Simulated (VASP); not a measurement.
**SiB4Mo: relaxation of cell and atoms with PBE**

Crystal: SiB4Mo.

```xyz
6
Lattice="0.0000 3.2188 3.2188 3.2188 0.0000 3.2188 3.2188 3.2188 0.0000" Properties=species:S:1:pos:R:3 pbc="T T T"
Si    0.0000    0.0000    0.0000
B     2.4142    4.0234    2.4142
B     2.4142    2.4142    4.0234
B     4.0234    4.0234    4.0234
B     4.0234    2.4142    2.4142
Mo    1.6094    1.6094    1.6094
```

The cell was generated, and may not be a known phase.

```yaml
Program: VASP 6.6.1
Task: relaxation of cell and atoms
Functional: PBE
Potentials_or_basis: VASP PAW PBE potentials, release 64 (Si, B, Mo_sv)
Cutoff: 500 eV
k_mesh: 6 × 6 × 6
Occupations: gaussian, width 0.1 eV
Spin: no spin polarisation
Dipole_correction: no
Further_INCAR_settings: ALGO = Normal; EDIFF = 1e-07; IBRION = 2; EDIFFG = -0.04; NSW = 90; ISIF = 3
```

- Relaxed volume: 8.57 Å³/atom
- Relaxed cell: a = 4.174 Å, b = 4.174 Å, c = 4.174 Å, α = 60.00°, β = 60.00°, γ = 60.00°
- Space group after relaxing (to 0.1 Å): F-43m (No. 216)
- Energy gained by relaxing: 443.7 meV/atom
- Ionic steps: 17
- Pressure after relaxing: 0.5 GPa
- Band gap on the k mesh: zero (bands 15 and 16 overlap by 0.48 eV)

Step by step:
```tsv
step	energy change (eV)	largest force (eV/Å)	pressure (GPa)	volume (Å³)
1	0.0000	0.1875	-39.08	66.70
2	-1.6335	0.0539	49.04	43.80
3	-2.5428	0.1866	-0.74	50.65
4	-2.5428	0.1836	0.75	50.36
5	-2.5491	0.1910	0.85	50.36
6	-2.5707	0.2429	1.27	50.35
7	-2.6269	0.2455	3.21	50.33
8	-2.4865	1.2872	12.46	50.29
9	-2.6393	0.1399	4.23	50.32
10	-2.6430	0.0494	5.61	50.31
11	-2.6434	0.0099	5.20	50.32
12	-2.6468	0.0167	4.87	50.43
13	-2.6533	0.1063	3.92	50.76
14	-2.6478	0.3320	2.32	51.42
15	-2.6543	0.1648	3.43	50.94
16	-2.6576	0.1249	2.68	51.06
17	-2.6625	0.0122	0.49	51.41
```

Final structure:
```
CELL_PARAMETERS angstrom
0.00000 2.95123 2.95123
2.95123 0.00000 2.95123
2.95123 2.95123 0.00000
ATOMIC_POSITIONS crystal
Si 0.00000 0.00000 0.00000
B 0.61199 0.16404 0.61199
B 0.61199 0.61199 0.16404
B 0.61199 0.61199 0.61199
B 0.16404 0.61199 0.61199
Mo 0.25000 0.25000 0.25000
```

Levels at points of the mesh, in eV from the Fermi level:
```
           k point  band 11  band 12  band 13  band 14  band 15  band 16  band 17  band 18  band 19
(0.00, 0.00, 0.00)    -5.84    -3.47    -3.47    -3.47    -2.79     0.71     0.71     0.71     3.77
(0.50, 0.00, 0.00)    -6.07    -4.36    -3.49    -3.49     0.12     1.60     2.56     2.56     2.96
(0.50, 0.50, 0.00)    -3.21    -3.21    -3.21    -1.22    -0.99    -0.36     1.76     1.76     2.52
```

It took 5.9 min on 1 thread of Intel Xeon 8481C, on a shared host, peak memory 0.23 GiB.

Caveat: the volume moved by over 15 % at a fixed basis, so the end points are rough.
